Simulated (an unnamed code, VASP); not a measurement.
# Two plane-wave programs on FeO

INCAR

```
SYSTEM = FeO
PREC = Accurate
ENCUT = 1340
EDIFF = 1E-6
ISMEAR = 0
SIGMA = 0.022
LREAL = .False.
LASPH = .True.
NELM = 200
ALGO = Normal
ISIF = 2
LWAVE = .False.
LCHARG = .True.
ISPIN = 2
MAGMOM = 3 0
LORBIT = 11
LMAXMIX = 4
GGA = PE
LELF = .True.
LVHAR = .True.
NBANDS = 22
GGA_COMPAT = .False.
```

The input KPOINTS:

```
Automatic mesh
0
Gamma
  11 11 11
  0 0 0
```

POSCAR

```
FeO
1.0
    0.0000000000      2.1554000000      2.1554000000
    2.1554000000      0.0000000000      2.1554000000
    2.1554000000      2.1554000000      0.0000000000
Fe O
1 1
Direct
    0.0000000000      0.0000000000      0.0000000000
    0.5000000000      0.5000000000      0.5000000000
```

Contents of input.yaml:

```yaml
crystal:
  lattice:
    - [0.0, 2.1554, 2.1554]
    - [2.1554, 0.0, 2.1554]
    - [2.1554, 2.1554, 0.0]
  atoms:
    - { symbol: Fe, position: [0.0, 0.0, 0.0], spin: 3.0 }
    - { symbol: O, position: [0.5, 0.5, 0.5] }
hamiltonian:
  xc: pbe
  pseudopotentials: { kind: paw }
magnetization:
  spin_polarized: true
kpoints:
  mp_grid: { grid: [11, 11, 11] }
scf:
  occupations: { method: gaussian, width: 0.022 }
output:
  forces: true
  stress: true
  eigenvalues: true
  write_density: true
  write_potential: true
  elf: true
  volumetric_format: npy
```

Alike in both runs: task single point; functional PBE; k mesh 11 × 11 × 11; occupations gaussian, width 0.022 eV; collinear spin.

|  | VASP | unnamed code |
| --- | --- | --- |
| version | VASP 6.6.1 | unnamed code |
| potentials or method | VASP PAW PBE potentials, release 64 (Fe_sv, O_h) | unnamed-code PAW |
| plane-wave cutoff (eV) | 1340 | 420 |
| valence electrons in the cell | 22 | 22 |

The unnamed code gave:

| Property | Result |
| --- | --- |
| gap on the k mesh at the Fermi level (eV) | none |
| pressure (GPa) | -0.3 |
| net moment per atom (μB) | 2.00 |
| size of the moment on the site where the two differ most (μB) | 0.32 |

Task: Estimate VASP's values.

Result: gap on the k mesh at the Fermi level (eV): none; pressure (GPa): -1.0; net moment per atom (μB): 2.00; size of the moment on the site where the two differ most (μB): 0.23.

Site moments also hang on the region over which each program counts them. A gap of «none» marks a metal or a gap that the smearing closes. The functional is the same, so the differences come from potentials, cutoffs and numerics.

How long it took:

|  | VASP | unnamed code |
| --- | --- | --- |
| wall time | not given | 2.7 s |
| run on | 1 core | 2 threads |
| processor | AMD EPYC 7R43 (Zen 3) | Intel Xeon Platinum 8259CL (Skylake/Cascade Lake) |
| launch command | `mpirun -np 1 vasp_std > vasp.out` | `dft run input.yaml --threads 2 --pin off --max-ram 5632MiB --backend cpu --events-out ev --progress --plain --runs-dir out` |

Each run was timed once on a shared host, so it is rough. A time includes anything else that the run computed. The unnamed code was a development build.
